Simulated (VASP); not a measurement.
Write the native input for VASP 6.6.1 that does the following.

- Task: single point
- Functional: PBEsol
- Potentials or basis: VASP PAW PBE potentials, release 64 (Ta_pv, N)
- Cutoff: 520 eV
- k mesh: 24 × 24 × 20
- Occupations: gaussian, width 0.15 eV
- Spin: no spin polarisation
- Dipole correction: no
- Further INCAR settings: ALGO = Normal; EDIFF = 1e-07; NBANDS = 15

The structure of TaN lies in POSCAR:

```
TaN
1.0
    2.9239890448      0.0000000000      0.0000000000
   -1.4619945224      2.5322487931      0.0000000000
    0.0000000000      0.0000000000      2.8707276426
Ta N
1 1
Direct
    0.3333333333      0.6666666667      0.5000000000
   -0.1144349436     -0.0837721929     -0.2090062433
```

This cell differs from its parent crystal: atom 2 (N) moved by (-0.300, -0.600) A along [1 1 0] and z.

The input as run:

INCAR

```
PREC = Accurate
ENCUT = 520
EDIFF = 1E-7
ISMEAR = 0
SIGMA = 0.15
LREAL = F
LASPH = T
NELM = 100
ALGO = Normal
ISIF = 2
LWAVE = F
LCHARG = F
GGA = PS
NBANDS = 15
```

KPOINTS

```
regular mesh
0
Gamma
  24 24 20
```

Potentials or basis: VASP PAW PBE potentials, release 64 (Ta_pv, N).

Launch:

```console
$ cat potpaw_PBE.64/Ta_pv/POTCAR potpaw_PBE.64/N/POTCAR > POTCAR
$ mpirun -np 1 vasp_std > vasp.out
```

Results of the run:

* Pressure: 101.0 GPa
* Largest force: 16.104 eV/Å
* Band gap on the k mesh: zero (bands 8 and 9 overlap by 1.83 eV)

Caveat: the cell differs from its parent crystal (atom 2 (N) moved by (-0.300, -0.600) A along [1 1 0] and z); the stress differs along the axes, from 64 to 159 GPa; the PAW data sets were made with another functional, which shifts forces and pressure a little; spin-orbit coupling is left out, which moves the levels of the heavy elements.

Run time: 25 min on 1 thread of Intel(R) Xeon(R) Platinum 8375C CPU @ 2.90GHz (Ice Lake), with other jobs on the host, peak memory 1.8 GiB.
